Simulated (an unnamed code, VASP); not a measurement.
Two plane-wave programs on GaN

```
Ga N
1.0
     0.00000    3.64072    2.77280
     1.61613    0.00000    2.77280
     1.61613    3.64072    0.00000
Ga N
1 1
Direct
  0.00090 0.00090 0.99910
  0.66580 0.66580 0.33420
```

Alike in both runs: task relaxation of cell and atoms; functional PBE; k mesh 10 × 10 × 10; occupations gaussian, width 0.02 eV; no spin polarisation.

|  | VASP | unnamed code |
| --- | --- | --- |
| version | VASP 6.6.1 | unnamed code |
| potentials or method | VASP PAW PBE potentials, release 64 (Ga_d, N), cutoff 600 eV | scalar-relativistic, plane waves, PAW |
| valence electrons in the cell | 18 | 18 |

|  | VASP | unnamed code | unnamed code less VASP |
| --- | --- | --- | --- |
| gap on the k mesh at the Fermi level, each at its own relaxed structure (eV) | 1.09 | 1.14 | +0.050 |
| relaxed volume (Å³/atom) | 15.50 | 16.01 | +0.517 |
| relaxed length of the cell vector where the two differ most (Å) | 3.820 | 3.921 | +0.1011 |

Run times:

- unnamed code: 21 s of wall time on 1 thread of an Intel Xeon 6975P-C (Granite Rapids), started by `dft run input.yaml --threads 1 --pin off --max-ram 2560MiB --backend cpu --events-out ev --progress --plain --runs-dir out`.

Each time is that of a single run on a shared host, so it is rough. The unnamed code's time covers its whole relaxation, of 5 steps. The unnamed code was a development build. These times show the scale of the cost.
